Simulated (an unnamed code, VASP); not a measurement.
**Two plane-wave programs on C**

The input POSCAR:

```
C
1.0
    2.5098396887      0.0000000000      0.0000000000
   -1.2549198443      2.1735849298      0.0000000000
    0.0000000000      0.0000000000      8.2803246060
C
8
Direct
   -0.0298823866     -0.0298823866      0.0929334766
    0.0000000000      0.0000000000      0.5929334766
    0.0000000000      0.0000000000      0.4070665234
    0.0000000000      0.0000000000      0.9070665234
    0.3333333333      0.6666666667      0.1554962099
    0.6666666667      0.3333333333      0.6554962099
    0.3333333333      0.6666666667      0.3445037901
    0.6666666667      0.3333333333      0.8445037901
```

Contents of INCAR.step1:

```
ALGO = Normal
EDIFF = 1E-4
ENCUT = 520
GGA = PE
ISMEAR = 0
LASPH = T
LCHARG = F
LREAL = F
LWAVE = T
NBANDS = 26
NELM = 60
PREC = Accurate
SIGMA = 0.05
```

Contents of INCAR.step2:

```
ALGO = Normal
EDIFF = 1E-7
ENCUT = 520
ISIF = 2
ISMEAR = 0
ISTART = 1
LASPH = T
LCHARG = F
LMIXTAU = T
LREAL = F
LWAVE = F
METAGGA = R2SCAN
NBANDS = 26
NELM = 60
PREC = Accurate
SIGMA = 0.05
```

Contents of KPOINTS:

```
k-points
0
Gamma
  12 12 4
```

Input for the unnamed code:

```yaml
crystal:
  lattice:
    - [2.5098396887, 0.0, 0.0]
    - [-1.2549198443, 2.1735849298, 0.0]
    - [0.0, 0.0, 8.280324606]
  atoms:
    - { symbol: C, position: [-0.0298823866, -0.0298823866, 0.0929334766] }
    - { symbol: C, position: [0.0, 0.0, 0.5929334766] }
    - { symbol: C, position: [0.0, 0.0, 0.4070665234] }
    - { symbol: C, position: [0.0, 0.0, 0.9070665234] }
    - { symbol: C, position: [0.3333333333, 0.6666666667, 0.1554962099] }
    - { symbol: C, position: [0.6666666667, 0.3333333333, 0.6554962099] }
    - { symbol: C, position: [0.3333333333, 0.6666666667, 0.3445037901] }
    - { symbol: C, position: [0.6666666667, 0.3333333333, 0.8445037901] }
basis:
  ecutwfc: 500
kpoints:
  mp_grid: { grid: [12, 12, 4] }
hamiltonian:
  xc: r2scan
scf:
  occupations: { method: gaussian, width: 0.05 }
output:
  forces: true
  stress: true
  eigenvalues: true
  write_density: true
  write_potential: true
  elf: true
  volumetric_format: npy
```

Alike in both runs: task single point; functional r2SCAN; k mesh 12 × 12 × 4; occupations gaussian, width 0.05 eV; no spin polarisation.

|  | VASP | unnamed code |
| --- | --- | --- |
| version | VASP 6.6.1 | unnamed code |
| potentials or method | VASP PAW PBE potentials, release 64 (C) | scalar-relativistic, plane waves, PAW |
| plane-wave cutoff (eV) | 520 | 500 |
| valence electrons in the cell | 32 | 32 |

The unnamed code gave:

```
gap on the k mesh at the Fermi level (eV)                     : 4.32
least direct gap on the mesh (eV)                             : 4.86
pressure (GPa)                                                : 0.5
traceless stress, the component that is largest in VASP (GPa) : -0.61
rms of the force components (eV/Å)                            : 0.783
```

Problem. Which values does VASP return?

Solution. gap on the k mesh at the Fermi level (eV): 4.30; least direct gap on the mesh (eV): 4.82; pressure (GPa): 1.6; traceless stress, the component that is largest in VASP (GPa): -0.64; rms of the force components (eV/Å): 0.788.

VASP's potentials were made for PBE, not for r2SCAN. Atom by atom the forces differ by 0.006 eV/Å (rms over components). With one functional, cell and mesh, what is left measures potentials, basis and numerics.

How long it took:

|  | unnamed code | VASP |
| --- | --- | --- |
| wall time | 34 s | not given |
| run on | 2 threads | 1 core |
| processor | Arm Neoverse V2 | virtual AMD Turin |
| launch command | `dft run input.yaml --threads 2 --pin off --max-ram 5120MiB --backend cpu --events-out ev --progress --plain --runs-dir out` | `mpirun -np 1 vasp_std > vasp.out` |

Each time is that of a single run on a shared host, so it is rough. A time includes anything else that the run computed. The unnamed code was a development build.
